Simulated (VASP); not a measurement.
# Ti2B3: single point with PBE

Ti2B3:

```
CELL_PARAMETERS angstrom
4.21603 0.00000 0.00000
0.00000 4.21603 0.00000
0.00000 0.00000 4.64244
ATOMIC_POSITIONS crystal
Ti 0.00000 0.50000 0.50000
Ti 0.50000 0.00000 0.50000
B 0.50000 0.50000 0.00000
B 0.50000 0.50000 0.33191
B 0.50000 0.50000 0.66809
```

The cell was generated, and may not be a known phase.

* Program: VASP 6.6.1
* Task: single point
* Functional: PBE
* Potentials or basis: VASP PAW PBE potentials, release 64 (Ti_sv, B)
* Cutoff: 520 eV
* k mesh: 4 × 4 × 4
* Occupations: gaussian, width 0.1 eV
* Spin: collinear spin
* Starting moments: [1.0, 1.0, 0.0, 0.0, 0.0] μB
* Dipole correction: no
* Further INCAR settings: ALGO = Normal; EDIFF = 1e-06; NBANDS = 28

```
Pressure                                              : 0.3 GPa
Largest force                                         : 0.175 eV/Å
Net moment                                            : 0.00 μB per cell
Valence electrons inside the program's atomic spheres : Ti 10.20; B 1.85, 2.20 (each value once)
```

Forces in eV/Å, atoms in the order of the input:
```
Ti   0.000  0.000  0.000
Ti   0.000  0.000  0.000
B    0.000  0.000  0.000
B    0.000  0.000 -0.175
B    0.000  0.000  0.175
```

Stress tensor (GPa, compression positive):
```
0.09 0.00 0.00
0.00 0.09 0.00
0.00 0.00 0.69
```

Levels at points of the mesh, in eV from the Fermi level:
Spin up:
| k point | band 13 | band 14 | band 15 | band 16 | band 17 | band 18 | band 19 | band 20 |
| --- | --- | --- | --- | --- | --- | --- | --- | --- |
| (0.00, 0.00, 0.00) | -2.59 | -1.95 | -1.33 | -1.33 | -1.01 | 0.98 | 1.03 | 1.47 |
| (0.50, 0.00, 0.00) | -3.06 | -0.99 | -0.83 | -0.25 | -0.05 | 0.21 | 1.00 | 1.03 |
| (0.50, 0.50, 0.00) | -4.99 | -0.64 | -0.64 | -0.22 | 0.43 | 0.61 | 0.61 | 1.23 |
| (0.00, 0.00, 0.50) | -2.56 | -1.75 | -1.25 | -1.25 | -0.99 | 1.38 | 1.38 | 1.56 |
| (0.50, 0.00, 0.50) | -2.64 | -2.25 | -2.24 | -0.45 | 0.28 | 0.73 | 0.86 | 1.04 |
| (0.50, 0.50, 0.50) | -3.69 | -1.91 | -1.91 | -0.71 | 0.29 | 0.53 | 0.53 | 1.19 |
Spin down:
| k point | band 13 | band 14 | band 15 | band 16 | band 17 | band 18 | band 19 | band 20 |
| --- | --- | --- | --- | --- | --- | --- | --- | --- |
| (0.00, 0.00, 0.00) | -2.59 | -1.94 | -1.33 | -1.33 | -1.01 | 0.98 | 1.03 | 1.47 |
| (0.50, 0.00, 0.00) | -3.06 | -0.99 | -0.83 | -0.25 | -0.05 | 0.22 | 1.00 | 1.03 |
| (0.50, 0.50, 0.00) | -4.99 | -0.63 | -0.63 | -0.22 | 0.43 | 0.61 | 0.61 | 1.23 |
| (0.00, 0.00, 0.50) | -2.56 | -1.75 | -1.25 | -1.25 | -0.99 | 1.38 | 1.38 | 1.56 |
| (0.50, 0.00, 0.50) | -2.64 | -2.25 | -2.24 | -0.45 | 0.28 | 0.73 | 0.86 | 1.04 |
| (0.50, 0.50, 0.50) | -3.69 | -1.91 | -1.91 | -0.70 | 0.29 | 0.53 | 0.53 | 1.19 |

It took 41 s on 1 thread of Intel(R) Xeon(R) 6975P-C (Granite Rapids), with other jobs on the host, peak memory 0.23 GiB.

Caveat: the k points lie up to 0.37 Å⁻¹ apart.
